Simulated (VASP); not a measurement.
# TiH5 in VASP: further runs, part 2 of 2

VASP 6.6.1. The steps go on from the part before.

## 4. Relaxation of cell and atoms, PBE

This run uses another cell than the first one, of 9.86 Å³/atom.

File INCAR:

```
  PREC = Accurate
  ENCUT = 500
  EDIFF = 1E-7
  ISMEAR = 0
  SIGMA = 0.2
  LREAL = F
  LASPH = T
  NELM = 120
  ALGO = Normal
  ISIF = 3
  LWAVE = F
  LCHARG = F
  GGA = PE
  IBRION = 2
  NSW = 36
  EDIFFG = -0.08
  GGA_COMPAT = F
  NELMIN = 4
```

File KPOINTS:

```
regular mesh
0
Gamma
  4 4 4
```

File POSCAR:

```
TiH5
1.0
    3.9198086000      0.0000000000      0.0000000000
    0.0000000000      3.9198086000      0.0000000000
    0.0000000000      0.0000000000      3.8488476700
Ti H
1 5
Direct
    0.5000000000      0.5000000000      0.0000000000
    0.0000000000      0.0000000000      0.5000000000
    0.8836583500      0.8836583500      0.0000000000
    0.1163416500      0.1163416500      0.0000000000
    0.1163416500      0.8836583500      0.0000000000
    0.8836583500      0.1163416500      0.0000000000
```

Run with:

```bash
> cat potpaw_PBE.64/Ti_sv/POTCAR potpaw_PBE.64/H/POTCAR > POTCAR
> mpirun -np 1 vasp_std > vasp.out
```

Run time: 3.2 min. Hardware: 1 thread of Intel Xeon (Emerald Rapids), shared host; peak memory 0.17 GiB.

It converged, with:

| Item | Value |
| --- | --- |
| Free energy | -19.4791 eV |
| Relaxed volume | 7.11 Å³/atom |
| Relaxed cell | a = 3.671 Å, b = 3.671 Å, c = 3.167 Å, α = 90.00°, β = 90.00°, γ = 90.00° |
| Space group after relaxing (to 0.1 Å) | P4/mmm (No. 123) |
| Energy gained by relaxing | 392.2 meV/atom |
| Ionic steps | 12 |
| Pressure after relaxing | -0.5 GPa |
| Largest force after relaxing | 0.027 eV/Å |
| Band gap on the k mesh | zero (an odd number of electrons rules out a gap without spin polarisation) |

Forces in eV/Å, atoms in the order of the input:
```
Ti   0.000  0.000  0.000
H    0.000  0.000  0.000
H    0.019  0.019  0.000
H   -0.019 -0.019  0.000
H   -0.019  0.019  0.000
H    0.019 -0.019  0.000
```

Stress tensor (GPa, compression positive):
```
-0.61  0.00  0.00
 0.00 -0.61  0.00
 0.00  0.00 -0.38
```

Step by step:
```csv
step,energy change (eV),largest force (eV/Å),pressure (GPa),volume (Å³)
1,0.0000,4.7279,-3.39,59.14
2,-1.8733,0.0166,-8.55,57.37
3,-1.8744,0.1081,-8.44,57.31
4,-2.0618,0.3219,-5.74,53.12
5,-2.1362,0.5643,-2.33,49.53
6,-2.1385,0.6259,-1.43,48.77
7,-2.2169,0.0502,-0.42,46.72
8,-2.2195,0.2026,-0.13,46.33
9,-2.2673,0.2139,-0.61,45.56
10,-2.3460,0.2293,-1.15,43.11
11,-2.3477,0.2481,0.08,42.31
12,-2.3530,0.0270,-0.53,42.68
```

Final structure:
```yaml
crystal:
  lattice:
    - [3.67069, 0.00000, 0.00000]
    - [0.00000, 3.67069, 0.00000]
    - [0.00000, 0.00000, 3.16747]
  atoms:
    - { symbol: Ti, position: [0.50000, 0.50000, 0.00000] }
    - { symbol: H, position: [0.00000, 0.00000, 0.50000] }
    - { symbol: H, position: [0.84353, 0.84353, 0.00000] }
    - { symbol: H, position: [0.15647, 0.15647, 0.00000] }
    - { symbol: H, position: [0.15647, 0.84353, 0.00000] }
    - { symbol: H, position: [0.84353, 0.15647, 0.00000] }
```

Levels at points of the mesh, in eV from the Fermi level:
```tsv
k point	band 6	band 7	band 8	band 9	band 10	band 11
(0.00, 0.00, 0.00)	-1.83	-1.16	-1.16	-0.97	-0.82	1.34
(0.50, 0.00, 0.00)	-5.54	-3.56	-1.16	0.91	1.02	1.39
(0.50, 0.50, 0.00)	-3.67	-3.67	-1.03	0.55	0.72	1.05
(0.00, 0.00, 0.50)	-4.27	-0.65	-0.48	-0.33	-0.33	0.20
(0.50, 0.00, 0.50)	-4.42	-3.93	-3.15	0.38	1.07	1.08
(0.50, 0.50, 0.50)	-2.66	-2.41	-2.41	-0.86	-0.86	0.54
```

Caveat: the k points lie up to 0.50 Å⁻¹ apart in the final cell, too coarse for converged energies and pressures of a metal; the volume moved by over 15 % at a fixed basis, so the end points are rough; the highest band is partly filled, so the run has too few bands; an odd number of electrons without spin polarisation forces a metal; a magnetic or distorted state may lie lower.

## 5. Single point, PBE

This run uses another cell than the first one, of 7.10 Å³/atom.

File INCAR:

```
  ALGO = Normal
  EDIFF = 1E-6
  ENCUT = 500
  GGA = PE
  GGA_COMPAT = F
  ISIF = 2
  ISMEAR = 0
  LASPH = T
  LCHARG = T
  LELF = T
  LREAL = F
  LVHAR = T
  LWAVE = F
  NBANDS = 18
  NELM = 120
  PREC = Accurate
  SIGMA = 0.2
```

File KPOINTS:

```
k-points
0
Gamma
  4 4 4
```

File POSCAR:

```
TiH5
1.0
    3.6635568109      0.0000000000      0.0000000000
    0.0000000000      3.6635568109      0.0000000000
    0.0000000000      0.0000000000      3.1751232660
Ti H
1 5
Direct
    0.5000000000      0.5000000000      0.0000000000
    0.0000000000      0.0000000000      0.5000000000
    0.8439593916      0.8439593916      0.0000000000
    0.1560406084      0.1560406084      0.0000000000
    0.1560406084      0.8439593916      0.0000000000
    0.8439593916      0.1560406084      0.0000000000
```

Run with:

```bash
> cat potpaw_PBE.64/Ti_sv/POTCAR potpaw_PBE.64/H/POTCAR > POTCAR
> mpirun -np 1 vasp_std > vasp.out
```

Run time: 25 s. Hardware: 1 thread of Intel Xeon 8481C, shared host; peak memory 0.15 GiB.

The run converged. Its results:

```yaml
Free_energy: -19.4661 eV
Pressure: -0.5 GPa
Largest_force: 0.014 eV/Å
Band_gap_on_the_k_mesh: zero (an odd number of electrons rules out a gap without spin polarisation)
```

Forces on the atoms (eV/Å):
```
Ti   0.000  0.000  0.000
H    0.000  0.000  0.000
H   -0.010 -0.010  0.000
H    0.010  0.010  0.000
H    0.010 -0.010  0.000
H   -0.010  0.010  0.000
```

Stress tensor (GPa, compression positive):
```
-0.37  0.00  0.00
 0.00 -0.37  0.00
 0.00  0.00 -0.82
```

Levels at points of the mesh, in eV from the Fermi level:
| k point | band 6 | band 7 | band 8 | band 9 | band 10 | band 11 |
| --- | --- | --- | --- | --- | --- | --- |
| (0.00, 0.00, 0.00) | -1.84 | -1.14 | -1.14 | -0.98 | -0.81 | 1.34 |
| (0.50, 0.00, 0.00) | -5.54 | -3.56 | -1.16 | 0.89 | 1.03 | 1.38 |
| (0.50, 0.50, 0.00) | -3.67 | -3.67 | -1.01 | 0.59 | 0.71 | 1.03 |
| (0.00, 0.00, 0.50) | -4.29 | -0.65 | -0.49 | -0.32 | -0.32 | 0.21 |
| (0.50, 0.00, 0.50) | -4.43 | -3.94 | -3.16 | 0.39 | 1.08 | 1.08 |
| (0.50, 0.50, 0.50) | -2.66 | -2.41 | -2.41 | -0.86 | -0.86 | 0.55 |

Caveat: the k points lie up to 0.49 Å⁻¹ apart, too coarse for converged energies and pressures of a metal; an odd number of electrons without spin polarisation forces a metal; a magnetic or distorted state may lie lower.

## 6. The runs side by side

```tsv
task	cell	k mesh	gap on the mesh (eV)	pressure (GPa)	largest force (eV/Å)
relaxation of cell and atoms	relaxed from a = 4.055, b = 4.055, c = 3.443 Å, 6 atoms, atomic positions A	4 × 4 × 5	none	-1.5	0.03
single point	a = 3.369, b = 3.369, c = 2.943 Å, 6 atoms, atomic positions B	4 × 4 × 4	none	-0.7	0.02
relaxation of cell and atoms	relaxed from a = 3.920, b = 3.920, c = 3.849 Å, 6 atoms, atomic positions C	4 × 4 × 4	none	-0.5	0.03
single point	a = 3.664, b = 3.664, c = 3.175 Å, 6 atoms, atomic positions D	4 × 4 × 4	none	-0.5	0.01
```

Alike in all rows: level PBE; potentials or basis VASP PAW PBE potentials, release 64 (Ti_sv, H); no spin polarisation; cutoff (eV) 500; smearing gaussian 0.2 eV.

Caveats: all runs use coarse meshes; an odd number of electrons without spin polarisation forces a metal; a magnetic or distorted state may lie lower; the volume moved by over 15 % at a fixed basis, so the end points are rough (at least some runs); the highest band is partly filled, so the run has too few bands (at least some runs).

Total energies depend on the potentials used, so only differences within one code and one set of settings carry meaning.
